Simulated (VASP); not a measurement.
Write the native input for VASP 6.6.1 that does the following.

| Item | Value |
| --- | --- |
| Task | single point |
| Functional | PBE |
| Potentials or basis | VASP PAW PBE potentials, release 64 (Br, Y_sv, Au) |
| Cutoff | 520 eV |
| k mesh | 4 × 4 × 2 |
| Occupations | fermi-dirac, width 0.05 eV |
| Spin | no spin polarisation |
| Dipole correction | no |
| Further INCAR settings | ALGO = Normal; EDIFF = 1e-06; NBANDS = 38 |

The structure of YAuBr lies in POSCAR:

```
YAuBr
1.0
    2.2503660000      4.0381350000      0.0101210000
   -2.4473590000      4.1518690000     -0.0756830000
    0.1364700000     -0.0602030000      7.3714280000
Br Y Au
2 2 2
Direct
    0.6889821456      0.6430370706      0.4746872365
    0.3300504971      0.3272791235      0.9863713008
   -0.0137473580      1.0186954961      0.2399807837
    0.9829334847      0.0048410334      0.7479933487
    0.6613806837      0.6682074896      0.0735253893
    0.3715464418      0.3224987195      0.5651400582
```

These files were run (other wordings do the same):

INCAR

```
SYSTEM = YAuBr
PREC = Accurate
ENCUT = 520
EDIFF = 1E-6
ISMEAR = -1
SIGMA = 0.05
LREAL = .FALSE.
LASPH = .TRUE.
NELM = 100
ALGO = Normal
ISIF = 2
LWAVE = .FALSE.
LCHARG = .FALSE.
GGA = PE
NBANDS = 38
```

KPOINTS

```
regular mesh
0
G
  4 4 2
  0 0 0
```

Potentials or basis: VASP PAW PBE potentials, release 64 (Br, Y_sv, Au).

Run with:

```console
$ cat potpaw_PBE.64/Br/POTCAR potpaw_PBE.64/Y_sv/POTCAR potpaw_PBE.64/Au/POTCAR > POTCAR
$ mpirun -np 1 vasp_std > vasp.out
```

Results of the run:

The pressure is 6.4 GPa, the largest force is 0.917 eV/Å and the band gap on the k mesh is zero (bands 29 and 30 overlap by 0.43 eV).

Caveat: the k points lie up to 0.43 Å⁻¹ apart; spin-orbit coupling is left out, which moves the levels of the heavy elements.

Wall time 84 s on 1 thread of Intel(R) Xeon(R) Platinum 8488C (Sapphire Rapids), on a shared host, peak memory 0.32 GiB.
